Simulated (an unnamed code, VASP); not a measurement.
# Si7Ge in VASP and in the unnamed code

INCAR

```
ALGO = Normal ; EDIFF = 1E-6
ENCUT = 520 ; GGA = PS
ISIF = 2 ; ISMEAR = 0
LASPH = T ; LCHARG = F
LREAL = F ; LWAVE = F
NBANDS = 31 ; NELM = 80
PREC = Accurate ; SIGMA = 0.03
```

Contents of KPOINTS:

```
k-points
0
Gamma
  6 6 6
```

Contents of POSCAR:

```
Si7Ge
1.0
    5.4653950700      0.0000000000      0.0000000000
    0.0000000000      5.4653950700      0.0000000000
    0.0000000000      0.0000000000      5.4653950700
Si Ge
7 1
Direct
    0.2526152100      0.2526152100      0.2526152100
    0.0000000000      0.5000000000      0.5000000000
    0.5000000000      0.5000000000      0.0000000000
    0.5000000000      0.0000000000      0.5000000000
    0.7473847900      0.2526152100      0.7473847900
    0.7473847900      0.7473847900      0.2526152100
    0.2526152100      0.7473847900      0.7473847900
    0.0316912279      0.0316912279      0.0316912279
```

Input for the unnamed code:

```yaml
crystal:
  lattice:
    - [5.46539507, 0.0, 0.0]
    - [0.0, 5.46539507, 0.0]
    - [0.0, 0.0, 5.46539507]
  atoms:
    - { symbol: Si, position: [0.25261521, 0.25261521, 0.25261521] }
    - { symbol: Si, position: [0.0, 0.5, 0.5] }
    - { symbol: Si, position: [0.5, 0.5, 0.0] }
    - { symbol: Si, position: [0.5, 0.0, 0.5] }
    - { symbol: Si, position: [0.74738479, 0.25261521, 0.74738479] }
    - { symbol: Si, position: [0.74738479, 0.74738479, 0.25261521] }
    - { symbol: Si, position: [0.25261521, 0.74738479, 0.74738479] }
    - { symbol: Ge, position: [0.0316912279, 0.0316912279, 0.0316912279] }
basis:
  ecutwfc: 420
kpoints:
  mp_grid: { grid: [6, 6, 6] }
hamiltonian:
  xc: pbesol
scf:
  occupations: { method: gaussian, width: 0.03 }
output:
  forces: true
  stress: true
  eigenvalues: true
```

Alike in both runs: task single point; functional PBEsol; k mesh 6 × 6 × 6; occupations gaussian, width 0.03 eV; no spin polarisation.

|  | VASP | unnamed code |
| --- | --- | --- |
| version | VASP 6.6.1 | unnamed code |
| potentials or method | VASP PAW PBE potentials, release 64 (Si, Ge_d) | scalar-relativistic, plane waves, PAW |
| plane-wave cutoff (eV) | 520 | 420 |
| valence electrons in the cell | 42 | 42 |

VASP gave:

* gap on the k mesh at the Fermi level (eV): 0.21
* least direct gap on the mesh (eV): 0.22
* pressure (GPa): 0.9
* traceless stress, the component that is largest in VASP (GPa): 2.63
* rms of the force components (eV/Å): 1.484

Problem. What did the unnamed code give for the same quantities?

Solution. gap on the k mesh at the Fermi level (eV): 0.22; least direct gap on the mesh (eV): 0.22; pressure (GPa): 0.9; traceless stress, the component that is largest in VASP (GPa): 2.64; rms of the force components (eV/Å): 1.489.

VASP's potentials were made for PBE, not for PBEsol. Atom by atom the forces differ by 0.006 eV/Å (rms over components). With one functional, cell and mesh, what is left measures potentials, basis and numerics.

Cost of the runs:

- unnamed code: 9.2 s of wall time on 2 threads of an Arm Neoverse V1, started by `dft run input.yaml --threads 2 --pin off --max-ram 5120MiB --backend cpu --events-out ev --progress --plain --runs-dir out`.

Each run was timed once on a shared host, so it is rough. A run may also have computed things that aren't shown. The unnamed code was a development build. These times show the scale of the cost.
